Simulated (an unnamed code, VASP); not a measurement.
**Ba: VASP beside the unnamed code**

```
Ba
1.0
     0.00000    3.23267    3.23267
     3.23267    0.00000    3.23267
     3.23267    3.23267    0.00000
Ba
1
Direct
  0.00000 0.00000 0.00000
```

Alike in both runs: task relaxation of cell and atoms; functional LDA; k mesh 7 × 7 × 7; occupations fermi-dirac, width 0.05 eV; no spin polarisation.

|  | VASP | unnamed code |
| --- | --- | --- |
| version | VASP 6.6.1 | unnamed code |
| potentials or method | VASP PAW LDA potentials, release 64 (Ba_sv), cutoff 600 eV | all-electron LAPW, scalar-relativistic |

The unnamed code gave:

* relaxed volume (Å³/atom): 54.12
* relaxed length of the cell vector where the two differ most in proportion (Å): 4.246

Task: Estimate VASP's values.

Result: Relaxed volume (Å³/atom): 54.67; relaxed length of the cell vector where the two differ most in proportion (Å): 4.260.

LDA's correlation is that of Perdew and Zunger in VASP and of Perdew and Wang (1992) in the unnamed code. The unnamed code ran all-electron here, and VASP with PAW potentials.

Spin-orbit coupling is off throughout. Noted on VASP's run: the volume moved by over 15 %. Noted on the unnamed code's run: the volume moved by over 15 %.

How long it took:

- unnamed code: 5.3 s of wall time on 1 thread of an Arm Neoverse V1, started by `dft run input.yaml --threads 1 --pin off --max-ram 3072MiB --backend cpu --events-out ev --progress --plain --runs-dir out`.

Each run was timed once on a shared host, so it is rough. The unnamed code's time covers its whole relaxation, of 5 steps. The unnamed code was a development build. These times show the scale of the cost.
